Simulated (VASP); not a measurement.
Crystal: TmI4.

```xyz
10
Lattice="6.2466 0.0000 0.0000 -3.1233 5.4097 0.0000 0.0000 0.0000 11.7542" Properties=species:S:1:pos:R:3 pbc="T T T"
Tm    0.0000    3.6065    2.9386
Tm    3.1233    1.8032    8.8157
I     3.1233    0.0000    0.0000
I    -1.5617    2.7049    0.0000
I     1.5617    2.7049    0.0000
I     3.1233    0.0000    5.8771
I    -1.5617    2.7049    5.8771
I     1.5617    2.7049    5.8771
I     0.0000    3.6065    8.8157
I     3.1233    1.8032    2.9386
```

The cell was built from a structure type or drawn by symmetry, and may not be a known phase.

* Program: VASP 6.6.1
* Task: relaxation of cell and atoms
* Functional: PBE
* Potentials or basis: VASP PAW PBE potentials, release 64 (Tm_3, I), 4f in core
* Cutoff: 500 eV
* k mesh: 3 × 3 × 2
* Occupations: gaussian, width 0.2 eV
* Spin: no spin polarisation

At the start: pressure 5.3 GPa; volume 39.72 Å³/atom.

How do energy, volume and symmetry change on relaxing?

Over 5 steps the energy falls by 110.2 meV/atom and the volume is 47.20 Å³/atom (+18.8 %); space group P6_3/mmc (No. 194, to 0.1 Å) before and after.

The path:
| step | energy change (eV) | largest force (eV/Å) | pressure (GPa) | volume (Å³) |
| --- | --- | --- | --- | --- |
| 1 | 0.0000 | 0.0000 | 5.30 | 397.21 |
| 2 | -1.0872 | 0.0000 | -0.31 | 477.45 |
| 3 | -1.0917 | 0.0000 | -0.05 | 471.33 |
| 4 | -1.0915 | 0.0000 | -0.11 | 472.90 |
| 5 | -1.1022 | 0.0000 | -0.08 | 472.03 |

Final structure:
```
CELL_PARAMETERS angstrom
6.54082 0.00000 0.00000
-3.27041 5.66451 0.00000
0.00000 0.00000 12.74004
ATOMIC_POSITIONS crystal
Tm 0.33333 0.66667 0.25000
Tm 0.66667 0.33333 0.75000
I 0.50000 0.00000 0.00000
I 0.00000 0.50000 0.00000
I 0.50000 0.50000 0.00000
I 0.50000 0.00000 0.50000
I 0.00000 0.50000 0.50000
I 0.50000 0.50000 0.50000
I 0.33333 0.66667 0.75000
I 0.66667 0.33333 0.25000
```

Caveat: the k points lie up to 0.37 Å⁻¹ apart in the final cell, too coarse for converged energies and pressures of a metal; the volume moved by over 15 % at a fixed basis, so the end points are rough; the run has no spin polarisation.

Timing: the PBE cell relaxation behind this (10 atoms in its input) took 10 min of wall time on one MPI rank of Intel Xeon Platinum 8375C (Ice Lake). Command: `mpirun -np 1 vasp_std > vasp.out`. The host was shared, so the time is rough.
